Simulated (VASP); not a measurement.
# SnTe (Fm-3m) in VASP: further runs

SnTe is run at these levels: r2SCAN; tasks: single point.

Everything below comes from runs of VASP 6.6.1. Logs are shortened: lines on timing, memory, paths and dates and some standing lists are left out, and cuts for length are marked.

**1. The cell of the first run**

The structure is cubic, space group Fm-3m (No. 225). The conventional cell has a = 6.496 Å, b = 6.496 Å, c = 6.496 Å, α = 90.00°, β = 90.00°, γ = 90.00°. Sn (site symmetry m-3m) has 6 Te at 3.25 Å within 4.3 Å. Within 4.3 Å of Te (site symmetry m-3m) lie 6 Sn at 3.25 Å.

**2. Single point, r2SCAN (34.27 Å³/atom)**

Input file POSCAR:

```
SnTe
1.0
    0.0000000000      3.2480780609      3.2480780609
    3.2480780609      0.0000000000      3.2480780609
    3.2480780609      3.2480780609      0.0000000000
Sn Te
1 1
Direct
    0.0000000000      0.0000000000      0.0000000000
    0.5000000000      0.5000000000      0.5000000000
```

Input file INCAR.step1:

```
SYSTEM = SnTe
ALGO = Normal
EDIFF = 1E-5
ENCUT = 550
GGA = PE
GGA_COMPAT = .False.
ISMEAR = 0
LASPH = .True.
LCHARG = .False.
LREAL = .False.
LWAVE = .True.
NBANDS = 17
NELM = 120
PREC = Accurate
SIGMA = 0.01
```

Input file INCAR.step2:

```
SYSTEM = SnTe
ALGO = Normal
EDIFF = 1E-6
ENCUT = 550
GGA_COMPAT = .False.
ISIF = 2
ISMEAR = 0
ISTART = 1
LASPH = .True.
LCHARG = .False.
LMIXTAU = .True.
LREAL = .False.
LWAVE = .False.
METAGGA = R2SCAN
NBANDS = 17
NELM = 120
PREC = Accurate
SIGMA = 0.01
```

Input file KPOINTS:

```
k-points
0
Gamma
  10 10 10
  0 0 0
```

Potentials or basis: VASP PAW PBE potentials, release 64 (Sn_d, Te).

The run is started by

```
cat potpaw_PBE.64/Sn_d/POTCAR potpaw_PBE.64/Te/POTCAR > POTCAR
cp INCAR.step1 INCAR
mpirun -np 1 vasp_std > vasp.out
cp INCAR.step2 INCAR
mpirun -np 1 vasp_std > vasp.out
```

OUTCAR:

```text
SYSTEM = SnTe
   EDIFF = 1E-6
   ENCUT = 550
   ISIF = 2
   ISMEAR = 0
   ISTART = 1
   LASPH = .True.
   LREAL = .False.
   METAGGA = R2SCAN
   NELM = 120
   PREC = Accurate

 ion  position               nearest neighbor table
   1  0.000  0.000  0.000-   2 3.25   2 3.25   2 3.25   2 3.25   2 3.25   2 3.25
   2  0.500  0.500  0.500-   1 3.25   1 3.25   1 3.25   1 3.25   1 3.25   1 3.25

  LATTYP: Found a face centered cubic cell.
 ALAT       =     6.4961561218

  Lattice vectors:

 A1 = (   0.0000000000,   3.2480780609,   3.2480780609)
 A2 = (   3.2480780609,   0.0000000000,   3.2480780609)
 A3 = (   3.2480780609,   3.2480780609,   0.0000000000)

Analysis of symmetry for initial positions (statically):
=====================================================================
 Subroutine PRICEL returns:
 Original cell was already a primitive cell.

 Routine SETGRP: Setting up the symmetry group for a
 face centered cubic supercell.

 Subroutine GETGRP returns: Found 48 space group operations
 (whereof 48 operations were pure point group operations)
 out of a pool of 48 trial point group operations.

The static configuration has the point symmetry O_h .

Analysis of symmetry for dynamics (positions and initial velocities):
=====================================================================
 Subroutine PRICEL returns:
 Original cell was already a primitive cell.

 Routine SETGRP: Setting up the symmetry group for a
 face centered cubic supercell.

 Subroutine GETGRP returns: Found 48 space group operations
 (whereof 48 operations were pure point group operations)
 out of a pool of 48 trial point group operations.

The dynamic configuration has the point symmetry O_h .

 Subroutine INISYM returns: Found 48 space group operations
 (whereof 48 operations are pure point group operations),
 and found     1 'primitive' translations

----------------------------------------------------------------------------------------

                                     Primitive cell

  volume of cell :      68.5345

  direct lattice vectors                    reciprocal lattice vectors
     0.000000000  3.248078061  3.248078061    -0.153937187  0.153937187  0.153937187
     3.248078061  0.000000000  3.248078061     0.153937187 -0.153937187  0.153937187
     3.248078061  3.248078061  0.000000000     0.153937187  0.153937187 -0.153937187

  length of vectors
     4.593476045  4.593476045  4.593476045     0.266627029  0.266627029  0.266627029

  position of ions in fractional coordinates (direct lattice)
     0.000000000  0.000000000  0.000000000
     0.500000000  0.500000000  0.500000000

  ion indices of the primitive-cell ions
   primitive index   ion index
                 1           1
                 2           2

----------------------------------------------------------------------------------------

 KPOINTS: k-points

Automatic generation of k-mesh.
 Grid dimensions read from file:
 generate k-points for:   10   10   10

 Generating k-lattice:

  Cartesian coordinates                     Fractional coordinates (reciprocal lattice)
    -0.015393719  0.015393719  0.015393719     0.100000000  0.000000000  0.000000000
     0.015393719 -0.015393719  0.015393719     0.000000000  0.100000000  0.000000000
     0.015393719  0.015393719 -0.015393719     0.000000000  0.000000000  0.100000000

  Length of vectors
     0.026662703  0.026662703  0.026662703

  Shift w.r.t. Gamma in fractional coordinates (k-lattice)
     0.000000000  0.000000000  0.000000000

 Subroutine IBZKPT returns following result:
 ===========================================

 Found     47 irreducible k-points:

 Following reciprocal coordinates:
            Coordinates               Weight
  0.000000  0.000000  0.000000      1.000000
  0.100000  0.000000  0.000000      8.000000
  0.200000  0.000000  0.000000      8.000000
  0.300000  0.000000  0.000000      8.000000
  0.400000  0.000000  0.000000      8.000000
  0.500000  0.000000  0.000000      4.000000
[... 16 lines left out ...]
  0.300000  0.300000  0.000000      6.000000
  0.400000  0.300000  0.000000     24.000000
 [... further k-points ...]
   k-points           NKPTS =     47   k-points in BZ     NKDIM =     47   number of bands    NBANDS=     17
   number of dos      NEDOS =    301   number of ions     NIONS =      2
   total plane-waves  NPLWV =  46656
   dimension x,y,z NGX =    36 NGY =   36 NGZ =   36
   dimension x,y,z NGXF=    72 NGYF=   72 NGZF=   72
   ions per type =               1   1
   NGX,Y,Z   is equivalent  to a cutoff of  13.03, 13.03, 13.03 a.u.
   NGXF,Y,Z  is equivalent  to a cutoff of  26.06, 26.06, 26.06 a.u.
 SYSTEM =  SnTe
   PREC   = accura    normal or accurate (medium, high low for compatibility)
   ISTART =      1    job   : 0-new  1-cont  2-samecut
   ICHARG =      0    charge: 1-file 2-atom 10-const
   ISPIN  =      1    spin polarized calculation?
   LNONCOLLINEAR =      F non collinear calculations
   LSORBIT =      F    spin-orbit coupling
   LASPH  =      T    aspherical Exc in radial PAW
   ENCUT  =  550.0 eV  40.42 Ry    6.36 a.u.   8.78  8.78  8.78*2*pi/ulx,y,z
   NELM   =    120;   NELMIN=  2; NELMDL=  0     # of ELM steps
   EDIFF  = 0.1E-05   stopping-criterion for ELM
   LREAL  =      F    real-space projection
[... 7 lines left out ...]
   TEBEG  =    0.0;   TEEND  =   0.0 temperature during run
   PSTRESS=    0.0 pullay stress
   NELECT =      20.0000    total number of electrons
   NUPDOWN=      -1.0000    fix difference up-down
   EMIN   =  10.00;   EMAX   =-10.00  energy-range for DOS
   EFERMI =   0.00;   METHOD = LEGACY
   ISMEAR =     0;   SIGMA  =   0.01  broadening in eV -4-tet -1-fermi 0-gaus
   EFERMI_NEDOS =   21; number of points for ismear=-14 and -15
   IALGO  =     38    algorithm
   IMIX   =      4    mixing-type and parameters
     AMIX     =   0.40;   BMIX     =  1.00
     AMIX_MAG =   1.60;   BMIX_MAG =  1.00
  volume/ion in A,a.u.               =      34.27       231.25
  Fermi-wavevector in a.u.,A,eV,Ry     =   1.085880  2.052015 16.043101  1.179135
  Thomas-Fermi vector in A             =   2.222004
   LORBIT       =      0    0 simple, 1 ext, 2 COOP (PROOUT), +10 PAW based schemes
   METAGGA = R2SCAN    functional components
   LHFCALC =     F    Hartree Fock is set to
   AEXX    =    0.0000 exact exchange contribution
   IVDW    =     0    specifies the selected vdW correction
   LEPSILON=     F    determine dielectric tensor
   LRPA    =     F    only Hartree local field effects (RPA)
 non-spin polarized calculation
 Gauss-broadening in eV      SIGMA  =   0.01
  energy-cutoff  :      550.00
  volume of cell :       68.53
 maximum number of plane-waves:      2044
   NGX = 17   NGY = 17   NGZ = 17

 number of electron      20.0000000 magnetization

 Free energy of the ion-electron system (eV)
  ---------------------------------------------------
  ext. energy  EPLUGINS =         0.00000000
  ---------------------------------------------------
  free energy    TOTEN  =       -50.66104200 eV

  energy without entropy =      -50.66104200  energy(sigma->0) =      -50.66104200

 E-fermi :   5.8137     XC(G=0):  -9.6339

 val. band max:        5.7694583055   @ k =   0.5000   0.0000   0.0000
 cond. band min:       6.0692131925   @ k =   0.5000   0.0000   0.0000
 fundamental gap:      0.2997548870
 Fermi energy:         5.8136952494

 k-point     1 :       0.0000    0.0000    0.0000
  band No.  band energies     occupation
      1     -16.8328      2.00000
      2     -16.8328      2.00000
      3     -16.8275      2.00000
      4     -16.8275      2.00000
      5     -16.8275      2.00000
      6      -6.9173      2.00000
[... 9 lines left out ...]
     16      11.0469      0.00000
     17      12.9093      0.00000

 k-point     2 :       0.1000    0.0000    0.0000
  band No.  band energies     occupation
      1     -16.8330      2.00000
      2     -16.8330      2.00000
      3     -16.8273      2.00000
      4     -16.8271      2.00000
      5     -16.8271      2.00000
      6      -6.8397      2.00000
[... 9 lines left out ...]
     16      11.2450      0.00000
     17      13.5204      0.00000

 k-point     3 :       0.2000    0.0000    0.0000
  band No.  band energies     occupation
      1     -16.8339      2.00000
      2     -16.8339      2.00000
      3     -16.8270      2.00000
      4     -16.8260      2.00000
      5     -16.8260      2.00000
      6      -6.6168      2.00000
[... 9 lines left out ...]
     16      11.8063      0.00000
     17      14.9166      0.00000

 k-point     4 :       0.3000    0.0000    0.0000
  band No.  band energies     occupation
      1     -16.8350      2.00000
      2     -16.8350      2.00000
      3     -16.8266      2.00000
      4     -16.8245      2.00000
      5     -16.8245      2.00000
      6      -6.2863      2.00000
[... 9 lines left out ...]
     16      12.6961      0.00000
     17      16.5515      0.00000

 k-point     5 :       0.4000    0.0000    0.0000
  band No.  band energies     occupation
      1     -16.8360      2.00000
      2     -16.8360      2.00000
      3     -16.8263      2.00000
      4     -16.8232      2.00000
      5     -16.8232      2.00000
      6      -5.9445      2.00000
[... 9 lines left out ...]
     16      13.8701      0.00000
     17      15.8547      0.00000

 k-point     6 :       0.5000    0.0000    0.0000
  band No.  band energies     occupation
      1     -16.8364      2.00000
      2     -16.8364      2.00000
      3     -16.8262      2.00000
      4     -16.8227      2.00000
      5     -16.8227      2.00000
      6      -5.7838      2.00000
[... 9 lines left out ...]
     16      14.9864      0.00000
     17      14.9864      0.00000
[... 281 lines left out ...]
 k-point    21 :      -0.3000    0.2000    0.0000
  band No.  band energies     occupation
      1     -16.8366      2.00000
      2     -16.8355      2.00000
      3     -16.8254      2.00000
      4     -16.8237      2.00000
      5     -16.8235      2.00000
      6      -5.8713      2.00000
[... 9 lines left out ...]
     16      14.1046      0.00000
     17      15.3785      0.00000

 k-point    22 :      -0.2000    0.2000    0.0000
  band No.  band energies     occupation
      1     -16.8355      2.00000
      2     -16.8350      2.00000
      3     -16.8263      2.00000
      4     -16.8248      2.00000
      5     -16.8239      2.00000
      6      -6.1815      2.00000
[... 9 lines left out ...]
     16      14.1273      0.00000
     17      14.6212      0.00000

 k-point    23 :       0.3000    0.3000    0.0000
  band No.  band energies     occupation
      1     -16.8404      2.00000
      2     -16.8306      2.00000
      3     -16.8291      2.00000
      4     -16.8227      2.00000
      5     -16.8227      2.00000
      6      -6.1042      2.00000
[... 9 lines left out ...]
     16      14.7141      0.00000
     17      14.7184      0.00000

 k-point    24 :       0.4000    0.3000    0.0000
  band No.  band energies     occupation
      1     -16.8418      2.00000
      2     -16.8307      2.00000
      3     -16.8290      2.00000
      4     -16.8218      2.00000
      5     -16.8216      2.00000
      6      -5.8615      2.00000
[... 9 lines left out ...]
     16      15.3081      0.00000
     17      15.7169      0.00000

 [... further k-points ...]

------------------------ aborting loop because EDIFF is reached ----------------------------------------

  FORCE on cell =-STRESS in cart. coord.  units (eV):
  Direction    XX          YY          ZZ          XY          YZ          ZX
  --------------------------------------------------------------------------------------
  -------------------------------------------------------------------------------------
  Total       -0.9736905     -0.9736905     -0.9736905     -0.0000000     -0.0000000      0.0000000
  in kB      -22.7626149    -22.7626149    -22.7626149     -0.0000000     -0.0000000      0.0000000
  external PRESSURE =     -22.7626149 kB  Pullay stress =       0.0000000 kB

 VOLUME and BASIS-vectors are now :
 -----------------------------------------------------------------------------
  energy-cutoff  :      550.00
  volume of cell :       68.53
      direct lattice vectors                 reciprocal lattice vectors
     0.000000000  3.248078061  3.248078061    -0.153937187  0.153937187  0.153937187
     3.248078061  0.000000000  3.248078061     0.153937187 -0.153937187  0.153937187
     3.248078061  3.248078061  0.000000000     0.153937187  0.153937187 -0.153937187

 POSITION                                       TOTAL-FORCE (eV/Angst)
 -----------------------------------------------------------------------------------
      0.00000      0.00000      0.00000         0.000000      0.000000      0.000000
      3.24808      3.24808      3.24808        -0.000000     -0.000000     -0.000000
 -----------------------------------------------------------------------------------
    total drift:                               -0.000000      0.000000      0.000000

  FREE ENERGIE OF THE ION-ELECTRON SYSTEM (eV)
  ---------------------------------------------------
  free  energy   TOTEN  =       -50.6610420033 eV

  energy  without entropy=      -50.6610420033  energy(sigma->0) =      -50.66104200
```

Run time: 3.1 min. Hardware: 1 thread of Intel Xeon 8481C, shared host; peak memory 0.25 GiB.

What came out:

```
Free energy            : -50.6610 eV
Pressure               : -2.3 GPa
Band gap on the k mesh : 0.30 eV
```

Caveat: semilocal functionals underestimate gaps, and a narrow one can read as zero; the PAW data sets were made with another functional, which shifts forces and pressure a little; spin-orbit coupling is left out, which moves the levels of the heavy elements. A k mesh can miss the band edges.

(Part 1 of 2 ends here.)
